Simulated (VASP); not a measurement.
A run of VASP 6.6.1 is set up as follows.

Contents of INCAR:

```
SYSTEM = Nb2WSe6
ALGO = Normal
DIPOL = 0.5 0.5 0.500
EDIFF = 1E-6
ENCUT = 400
GGA = PS
GGA_COMPAT = .FALSE.
IDIPOL = 3
ISIF = 2
ISMEAR = 1
LASPH = .TRUE.
LCHARG = .FALSE.
LDIPOL = .TRUE.
LREAL = .FALSE.
LWAVE = .FALSE.
NBANDS = 48
NELM = 120
NELMDL = -8
PREC = Accurate
SIGMA = 0.05
```

The input KPOINTS:

```
k-points
0
G
  7 7 1
  0 0 0
```

POSCAR

```
Nb2WSe6
1.0
    3.3963738573      0.0000000000      0.0000000000
   -1.6981869286      2.9413460412      0.0000000000
    0.0000000000      0.0000000000     31.8967421902
Se Nb W
6 2 1
Direct
    0.6666666700      0.3333333400      0.2351337311
    0.6666666700      0.3333333400      0.3428634537
    0.0000000000      0.0000000000      0.4481573762
    0.0000000000      0.0000000000      0.5518426238
    0.6666666700      0.3333333400      0.6571365463
    0.6666666700      0.3333333400      0.7648662689
    0.0000000000      0.0000000000      0.2889985924
    0.0000000000      0.0000000000      0.7110014076
    0.6666666700      0.3333333400      0.5000000000
```

Potentials or basis: VASP PAW PBE potentials, release 64 (Se, Nb_sv, W_sv).

The run is started by

```bash
$ cat potpaw_PBE.64/Se/POTCAR potpaw_PBE.64/Nb_sv/POTCAR potpaw_PBE.64/W_sv/POTCAR > POTCAR
$ mpirun -np 1 vasp_std > vasp.out
```

Problem. Estimate the largest force.

Solution. 0.482 eV/Å.

Problem. Predict the band gap on the k mesh.

Solution. Zero (bands 38 and 39 overlap by 0.88 eV).

Forces in eV/Å, atoms in the order of the input:
```
Se   0.000  0.000  0.448
Se   0.000  0.000 -0.482
Se   0.000  0.000  0.345
Se   0.000  0.000 -0.345
Se   0.000  0.000  0.482
Se   0.000  0.000 -0.448
Nb   0.000  0.000  0.087
Nb   0.000  0.000 -0.087
W    0.000  0.000  0.000
```

Caveat: the PAW data sets were made with another functional, which shifts forces and pressure a little; spin-orbit coupling is left out, which moves the levels of the heavy elements.

Cost: the PBEsol single point behind this (9 atoms in its input) needed 3.4 min on one MPI rank of Intel Xeon (Emerald Rapids). The host was shared with other jobs.
